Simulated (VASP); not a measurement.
# La2Ta: relaxation of cell and atoms with PBE

Crystal: La2Ta.

```xyz
3
Lattice="2.2825 1.3178 5.0500 -2.2825 1.3178 5.0500 0.0000 -2.6356 5.0500" Properties=species:S:1:pos:R:3 pbc="T T T"
La    0.0000    0.0000    4.0034
La    0.0000    0.0000   11.1466
Ta    0.0000    0.0000    0.0000
```

The cell was generated, and may not be a known phase.

```yaml
Program: VASP 6.6.1
Task: relaxation of cell and atoms
Functional: PBE
Potentials_or_basis: VASP PAW PBE potentials, release 64 (La, Ta_pv)
Cutoff: 600 eV
k_mesh: 5 × 5 × 5
Occupations: gaussian, width 0.2 eV
Spin: no spin polarisation
Dipole_correction: no
Further_INCAR_settings: ALGO = Normal; EDIFF = 1e-07; IBRION = 2; EDIFFG = -0.08; NSW = 36; ISIF = 3
```

```yaml
Relaxed_volume: 31.96 Å³/atom
Relaxed_cell: a = 5.120 Å, b = 5.120 Å, c = 5.120 Å, α = 60.45°, β = 60.45°, γ = 60.45°
Space_group_after_relaxing_to_0.1_Å: Fm-3m (No. 225)
Energy_gained_by_relaxing: 334.2 meV/atom
Ionic_steps: 9
Pressure_after_relaxing: 0.2 GPa
Largest_force_after_relaxing: 0.030 eV/Å
Band_gap_on_the_k_mesh: zero (an odd number of electrons rules out a gap without spin polarisation)
```

Forces on the atoms (eV/Å):
```
La   0.000  0.000 -0.030
La   0.000  0.000  0.030
Ta   0.000  0.000  0.000
```

Stress tensor (GPa, compression positive):
```
0.11 0.00 0.00
0.00 0.11 0.00
0.00 0.00 0.36
```

Step by step:
```
step  energy change (eV)  largest force (eV/Å)  pressure (GPa)  volume (Å³)
   1              0.0000                1.5223            9.49        91.14
   2             -0.4977                0.1655           -4.60       116.57
   3             -0.6297                0.4781           -1.45       107.18
   4             -0.7416                0.4513           -1.13       104.10
   5             -0.9645                0.2384            1.13        94.49
   6             -0.9628                0.1235            2.45        91.39
   7             -0.9702                0.1845            1.76        92.89
   8             -0.9972                0.0259           -0.34        97.19
   9             -1.0025                0.0303            0.19        95.88
```

Final structure:
```cif
data_structure
_symmetry_space_group_name_H-M 'P 1'
_symmetry_Int_Tables_number 1
_cell_length_a 5.1200
_cell_length_b 5.1200
_cell_length_c 5.1200
_cell_angle_alpha 60.454
_cell_angle_beta 60.454
_cell_angle_gamma 60.454
_cell_volume 95.88
loop_
_atom_site_label
_atom_site_type_symbol
_atom_site_fract_x
_atom_site_fract_y
_atom_site_fract_z
_atom_site_occupancy
La1 La 0.25102 0.25102 0.25102 1
La2 La 0.74898 0.74898 0.74898 1
Ta1 Ta 0.00000 0.00000 0.00000 1
```

Levels at points of the mesh, in eV from the Fermi level:
| k point | band 13 | band 14 | band 15 | band 16 | band 17 | band 18 | band 19 | band 20 |
| --- | --- | --- | --- | --- | --- | --- | --- | --- |
| (0.00, 0.00, 0.00) | -1.62 | -1.62 | -0.47 | -0.47 | -0.41 | 0.97 | 1.02 | 1.02 |

Run time: 8.6 min on 1 thread of Intel(R) Xeon(R) Platinum 8488C (Sapphire Rapids), on a shared host, peak memory 0.4 GiB.

Caveat: spin-orbit coupling is left out, which moves the levels of the heavy elements.
